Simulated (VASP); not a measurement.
# Al12Ag in VASP: single point with r2SCAN

Aim: the single point of Al12Ag with r2SCAN.

All numbers are computed with VASP 6.6.1; they aren't measurements. Logs are shortened: lines on timing, memory, paths and dates and some standing lists are left out, and cuts for length are marked.

## Step 1: The cell of the first run

The cell holds a slab with vacuum, 13 atoms: a = 5.728 Å, b = 5.728 Å, c = 15.677 Å, α = 90.00°, β = 90.00°, γ = 60.00°.

## Step 2: Single point, r2SCAN

POSCAR

```
Al12Ag
1.0
    5.7275650000      0.0000000000      0.0000000000
    2.8637820000      4.9602170000      0.0000000000
    0.0000000000      0.0000000000     15.6765370000
Al Ag
12 1
Direct
    0.1666666208      0.1666667003      0.0637895984
    0.6666667081      0.1666667003      0.0637895984
    0.1666666712      0.6666665995      0.0637895984
    0.6666667585      0.6666665995      0.0637895984
   -0.1658182353      0.3320576499      0.2143256511
    0.3341251430      0.3332182846      0.2124304622
   -0.1658318386      0.8297201514      0.2111084227
    0.3427357294      0.8285060916      0.2089473587
    0.0360815839     -0.0314841064      0.3516999322
    0.5107152910     -0.0073109705      0.3603797191
    0.0068973083      0.4910339608      0.3599188392
    0.5114200530      0.4905587800      0.3650672339
   -0.2087295987      1.1692528774      0.4870011151
```

INCAR.step1

```
PREC     = Accurate       # precision mode
ENCUT    = 520            # plane-wave cutoff, eV
ISMEAR   = 0              # smearing method
SIGMA    = 0.15           # smearing width, eV
LREAL    = F              # projectors in reciprocal space
LASPH    = T              # aspherical terms in the spheres
NELM     = 80             # most SCF steps
NBANDS   = 36             # bands
GGA      = PE             # functional
ALGO     = Normal         # electronic algorithm
EDIFF    = 1E-4           # SCF threshold, eV
LWAVE    = T              # write WAVECAR
LCHARG   = F              # write CHGCAR
```

INCAR.step2

```
PREC     = Accurate       # precision mode
ENCUT    = 520            # plane-wave cutoff, eV
EDIFF    = 1E-7           # SCF threshold, eV
ISMEAR   = 0              # smearing method
SIGMA    = 0.15           # smearing width, eV
LREAL    = F              # projectors in reciprocal space
LASPH    = T              # aspherical terms in the spheres
NELM     = 80             # most SCF steps
ALGO     = Normal         # electronic algorithm
ISIF     = 2              # what is computed and relaxed
LWAVE    = F              # write WAVECAR
LCHARG   = F              # write CHGCAR
METAGGA  = R2SCAN         # meta-GGA
LMIXTAU  = T            
NBANDS   = 36             # bands
ISTART   = 1
```

KPOINTS

```
regular mesh
0
Gamma
  5 5 1
```

Potentials or basis: VASP PAW PBE potentials, release 64 (Al, Ag).

Command:

```sh
cat potpaw_PBE.64/Al/POTCAR potpaw_PBE.64/Ag/POTCAR > POTCAR
cp INCAR.step1 INCAR
mpirun -np 1 vasp_std > vasp.out
cp INCAR.step2 INCAR
mpirun -np 1 vasp_std > vasp.out
```

OUTCAR:

```text
PREC = Accurate
   ENCUT = 520
   EDIFF = 1E-7
   ISMEAR = 0
   LREAL = F
   LASPH = T
   NELM = 80
   ISIF = 2
   METAGGA = R2SCAN
   ISTART = 1

 ion  position               nearest neighbor table
   1  0.167  0.167  0.064-   8 2.83   6 2.86   2 2.86   4 2.86   3 2.86   3 2.86   2 2.86   4 2.86
                             5 2.88
   2  0.667  0.167  0.064-   7 2.85   6 2.85   1 2.86   4 2.86   3 2.86   3 2.86   4 2.86   1 2.86
                             5 2.88
   3  0.167  0.667  0.064-   8 2.83   7 2.84   6 2.86   4 2.86   1 2.86   2 2.86   2 2.86   1 2.86
                             4 2.86
   4  0.667  0.667  0.064-   8 2.79   7 2.83   3 2.86   1 2.86   2 2.86   2 2.86   3 2.86   1 2.86
                             5 2.89
   5  0.834  0.332  0.214-   9 2.81  11 2.81   8 2.83   7 2.85  12 2.85   6 2.86   6 2.87   7 2.88
                             1 2.88   2 2.88   4 2.89   8 2.90
   6  0.334  0.333  0.212-  11 2.83   7 2.85   2 2.85   3 2.86   1 2.86   5 2.86   8 2.86   5 2.87
                             8 2.87  10 2.87   7 2.87  12 2.91
   7  0.834  0.830  0.211-   9 2.78   8 2.82   4 2.83  10 2.84   3 2.84   2 2.85   5 2.85   6 2.85
                             6 2.87  11 2.87   5 2.88   8 2.91
   8  0.343  0.829  0.209-   9 2.71   4 2.79   7 2.82   3 2.83   1 2.83   5 2.83   6 2.86   6 2.87
                            10 2.89   5 2.90   7 2.91  12 2.97
   9  0.036  0.969  0.352-  13 2.48   8 2.71  12 2.74   7 2.78  10 2.79   5 2.81  11 2.83  11 2.92
                            10 2.95  12 3.00
  10  0.511  0.993  0.360-   9 2.79   7 2.84  12 2.85  11 2.86   6 2.87  11 2.87  12 2.87   8 2.89
                             9 2.95  13 3.03
  11  0.007  0.491  0.360-   5 2.81   9 2.83   6 2.83  12 2.84  10 2.86  10 2.87   7 2.87  12 2.89
                             9 2.92  13 3.34
  12  0.511  0.491  0.365-  13 2.58   9 2.74  11 2.84   5 2.85  10 2.85  10 2.87  11 2.89   6 2.91
                             8 2.97   9 3.00
  13  0.791  0.169  0.487-   9 2.48  12 2.58  10 3.03  11 3.34

  LATTYP: Found a hexagonal cell.
 ALAT       =     5.7275649303
 C/A-ratio  =     2.7370334847

  Lattice vectors:

 A1 = (  -2.8637820000,  -4.9602170000,   0.0000000000)
 A2 = (   5.7275650000,   0.0000000000,   0.0000000000)
 A3 = (   0.0000000000,   0.0000000000,  15.6765370000)

Analysis of symmetry for initial positions (statically):
=====================================================================
 Subroutine PRICEL returns:
 Original cell was already a primitive cell.

 Routine SETGRP: Setting up the symmetry group for a
 hexagonal supercell.

 Subroutine GETGRP returns: Found  1 space group operations
 (whereof  1 operations were pure point group operations)
 out of a pool of 24 trial point group operations.

The static configuration has the point symmetry C_1 .

Analysis of symmetry for dynamics (positions and initial velocities):
=====================================================================
 Subroutine PRICEL returns:
 Original cell was already a primitive cell.

 Routine SETGRP: Setting up the symmetry group for a
 hexagonal supercell.

 Subroutine GETGRP returns: Found  1 space group operations
 (whereof  1 operations were pure point group operations)
 out of a pool of 24 trial point group operations.

The dynamic configuration has the point symmetry C_1 .

 Subroutine INISYM returns: Found  1 space group operations
 (whereof  1 operations are pure point group operations),
 and found     1 'primitive' translations

----------------------------------------------------------------------------------------

                                     Primitive cell

  volume of cell :     445.3699

  direct lattice vectors                    reciprocal lattice vectors
     5.727565000  0.000000000  0.000000000     0.174594265 -0.100802024  0.000000000
     2.863782000  4.960217000  0.000000000     0.000000000  0.201604083  0.000000000
     0.000000000  0.000000000 15.676537000     0.000000000  0.000000000  0.063789598

  length of vectors
     5.727565000  5.727564930 15.676537000     0.201604081  0.201604083  0.063789598

  position of ions in fractional coordinates (direct lattice)
     0.166666621  0.166666700  0.063789598
     0.666666708  0.166666700  0.063789598
     0.166666671  0.666666599  0.063789598
     0.666666758  0.666666599  0.063789598
     0.834181765  0.332057650  0.214325651
     0.334125143  0.333218285  0.212430462
     0.834168161  0.829720151  0.211108423
     0.342735729  0.828506092  0.208947359
     0.036081584  0.968515894  0.351699932
     0.510715291  0.992689029  0.360379719
     0.006897308  0.491033961  0.359918839
     0.511420053  0.490558780  0.365067234
     0.791270401  0.169252877  0.487001115

  ion indices of the primitive-cell ions
   primitive index   ion index
                 1           1
                 2           2
                 3           3
                 4           4
                 5           5
                 6           6
                 7           7
                 8           8
                 9           9
                10          10
                11          11
                12          12
                13          13

----------------------------------------------------------------------------------------

 KPOINTS: regular mesh

Automatic generation of k-mesh.
 Grid dimensions read from file:
 generate k-points for:    5    5    1

 Generating k-lattice:

  Cartesian coordinates                     Fractional coordinates (reciprocal lattice)
     0.034918853 -0.020160405  0.000000000     0.200000000 -0.000000000  0.000000000
     0.000000000  0.040320817  0.000000000     0.000000000  0.200000000  0.000000000
     0.000000000  0.000000000  0.063789598     0.000000000  0.000000000  1.000000000

  Length of vectors
     0.040320816  0.040320817  0.063789598

  Shift w.r.t. Gamma in fractional coordinates (k-lattice)
     0.000000000  0.000000000  0.000000000

 Subroutine IBZKPT returns following result:
 ===========================================

 Found     13 irreducible k-points:

 Following reciprocal coordinates:
            Coordinates               Weight
  0.000000  0.000000  0.000000      1.000000
  0.200000  0.000000  0.000000      2.000000
  0.200000  0.200000  0.000000      2.000000
  0.000000  0.200000  0.000000      2.000000
  0.400000  0.000000  0.000000      2.000000
  0.400000  0.400000  0.000000      2.000000
  0.000000  0.400000  0.000000      2.000000
  0.400000  0.200000  0.000000      2.000000
  0.200000  0.400000  0.000000      2.000000
 -0.200000  0.200000  0.000000      2.000000
 -0.400000  0.200000  0.000000      2.000000
  0.400000 -0.400000  0.000000      2.000000
 -0.200000  0.400000  0.000000      2.000000
   k-points           NKPTS =     13   k-points in BZ     NKDIM =     13   number of bands    NBANDS=     36
   number of dos      NEDOS =    301   number of ions     NIONS =     13
   total plane-waves  NPLWV = 276480
   dimension x,y,z NGX =    48 NGY =   48 NGZ =  120
   dimension x,y,z NGXF=    96 NGYF=   96 NGZF=  240
   ions per type =              12   1
   NGX,Y,Z   is equivalent  to a cutoff of  13.93, 13.93, 12.73 a.u.
   NGXF,Y,Z  is equivalent  to a cutoff of  27.86, 27.86, 25.45 a.u.
 SYSTEM =  unknown system
   PREC   = accura    normal or accurate (medium, high low for compatibility)
   ISTART =      1    job   : 0-new  1-cont  2-samecut
   ICHARG =      0    charge: 1-file 2-atom 10-const
   ISPIN  =      1    spin polarized calculation?
   LNONCOLLINEAR =      F non collinear calculations
   LSORBIT =      F    spin-orbit coupling
   LASPH  =      T    aspherical Exc in radial PAW
   ENCUT  =  520.0 eV  38.22 Ry    6.18 a.u.  10.65 10.65 29.15*2*pi/ulx,y,z
   NELM   =     80;   NELMIN=  2; NELMDL=  0     # of ELM steps
   EDIFF  = 0.1E-06   stopping-criterion for ELM
   LREAL  =      F    real-space projection
   EDIFFG = 0.1E-05   stopping-criterion for IOM
   NSW    =      0    number of steps for IOM
   IBRION =     -1    ionic relax: 0-MD 1-quasi-New 2-CG
   NFREE  =      0    steps in history (QN), initial steepest desc. (CG)
   ISIF   =      2    stress and relaxation
   ISYM   =      2    0-nonsym 1-usesym 2-fastsym
   POTIM  = 0.5000    time-step for ionic-motion
   TEBEG  =    0.0;   TEEND  =   0.0 temperature during run
   PSTRESS=    0.0 pullay stress
   NELECT =      47.0000    total number of electrons
   NUPDOWN=      -1.0000    fix difference up-down
   EMIN   =  10.00;   EMAX   =-10.00  energy-range for DOS
   EFERMI =   0.00;   METHOD = LEGACY
   ISMEAR =     0;   SIGMA  =   0.15  broadening in eV -4-tet -1-fermi 0-gaus
   EFERMI_NEDOS =   21; number of points for ismear=-14 and -15
   IALGO  =     38    algorithm
   IMIX   =      4    mixing-type and parameters
     AMIX     =   0.40;   BMIX     =  1.00
     AMIX_MAG =   1.60;   BMIX_MAG =  1.00
  volume/ion in A,a.u.               =      34.26       231.19
  Fermi-wavevector in a.u.,A,eV,Ry     =   0.773631  1.461951  8.143153  0.598505
  Thomas-Fermi vector in A             =   1.875516
   LORBIT       =      0    0 simple, 1 ext, 2 COOP (PROOUT), +10 PAW based schemes
   METAGGA = R2SCAN    functional components
   LHFCALC =     F    Hartree Fock is set to
   AEXX    =    0.0000 exact exchange contribution
   IVDW    =     0    specifies the selected vdW correction
   LEPSILON=     F    determine dielectric tensor
   LRPA    =     F    only Hartree local field effects (RPA)
 non-spin polarized calculation
 Gauss-broadening in eV      SIGMA  =   0.15
  energy-cutoff  :      520.00
  volume of cell :      445.37
 maximum number of plane-waves:     12001
 NGX is ok and might be reduce to    48

 number of electron      47.0000001 magnetization

 Free energy of the ion-electron system (eV)
  ---------------------------------------------------
  ext. energy  EPLUGINS =         0.00000000
  ---------------------------------------------------
  free energy    TOTEN  =       -97.97181668 eV

  energy without entropy =      -97.90795417  energy(sigma->0) =      -97.93988543

 E-fermi :   1.9817     XC(G=0):  -6.5432

 val. band max:        1.9341892883   @ k =   0.2000   0.4000   0.0000
 cond. band min:       2.0049428988   @ k =   0.4000   0.0000   0.0000
 fundamental gap:      0.0707536105
 Fermi energy:         1.9816887240

 k-point     1 :       0.0000    0.0000    0.0000
  band No.  band energies     occupation
      1      -9.2939      2.00000
      2      -7.5643      2.00000
      3      -4.8643      2.00000
      4      -3.7656      2.00000
      5      -3.6117      2.00000
      6      -3.5067      2.00000
[... 483 lines left out ...]
     34       4.9125      0.00000
     35       5.0914      0.00000
 [bands above 35 left out]

------------------------ aborting loop because EDIFF is reached ----------------------------------------

  FORCE on cell =-STRESS in cart. coord.  units (eV):
  Direction    XX          YY          ZZ          XY          YZ          ZX
  --------------------------------------------------------------------------------------
  -------------------------------------------------------------------------------------
  Total       -8.2761828     -8.2882428     -1.1684524     -0.4485924      0.7992771     -0.8945367
  in kB      -29.7728098    -29.8161943     -4.2034006     -1.6137699      2.8753263     -3.2180139
  external PRESSURE =     -21.2641349 kB  Pullay stress =       0.0000000 kB

 VOLUME and BASIS-vectors are now :
 -----------------------------------------------------------------------------
  energy-cutoff  :      520.00
  volume of cell :      445.37
      direct lattice vectors                 reciprocal lattice vectors
     5.727565000  0.000000000  0.000000000     0.174594265 -0.100802024  0.000000000
     2.863782000  4.960217000  0.000000000     0.000000000  0.201604083  0.000000000
     0.000000000  0.000000000 15.676537000     0.000000000  0.000000000  0.063789598

 POSITION                                       TOTAL-FORCE (eV/Angst)
 -----------------------------------------------------------------------------------
      1.43189      0.82670      1.00000         0.093332      0.035963      0.031636
      4.29567      0.82670      1.00000        -0.079943     -0.020336      0.228471
      2.86378      3.30681      1.00000        -0.044990     -0.076184     -0.024417
      5.72757      3.30681      1.00000         0.072031      0.002832     -0.071328
      5.72877      1.64708      3.35988         0.020355     -0.051329      0.026522
      2.86799      1.65283      3.33017         0.018964     -0.022792      0.035865
      7.15389      4.11559      3.30945         0.041441     -0.021121      0.024755
      4.33570      4.10957      3.27557         0.018633     -0.005503     -0.013072
      2.98028      4.80405      5.51344         0.056639     -0.054363      0.024316
      5.76800      4.92395      5.64951         0.049646     -0.053124      0.017858
      1.44572      2.43563      5.64228         0.031890     -0.060098      0.003317
      4.33404      2.43328      5.72299        -0.045012      0.186056     -0.209499
      5.01676      0.83953      7.63449        -0.232987      0.139999     -0.074424
 -----------------------------------------------------------------------------------
    total drift:                                0.000652     -0.000012      0.002150

  FREE ENERGIE OF THE ION-ELECTRON SYSTEM (eV)
  ---------------------------------------------------
  free  energy   TOTEN  =       -97.9718166761 eV

  energy  without entropy=      -97.9079541740  energy(sigma->0) =      -97.93988543
```

Run time: 55 min. Hardware: 1 thread of AMD EPYC 9755, shared host; peak memory 0.66 GiB.

Results:

- Free energy: -97.9718 eV
- Largest force: 0.284 eV/Å
- Band gap on the k mesh: zero (an odd number of electrons rules out a gap without spin polarisation)

Forces on the atoms (eV/Å):
```
Al   0.093  0.036  0.032
Al  -0.080 -0.020  0.228
Al  -0.045 -0.076 -0.024
Al   0.072  0.003 -0.071
Al   0.020 -0.051  0.027
Al   0.019 -0.023  0.036
Al   0.041 -0.021  0.025
Al   0.019 -0.006 -0.013
Al   0.057 -0.054  0.024
Al   0.050 -0.053  0.018
Al   0.032 -0.060  0.003
Al  -0.045  0.186 -0.209
Ag  -0.233  0.140 -0.074
```

Caveat: there is no dipole correction, which matters where the two faces differ; the PAW data sets were made with another functional, which shifts forces and pressure a little.

The gap in the log of VASP goes by the Fermi energy; the results here count the filled bands.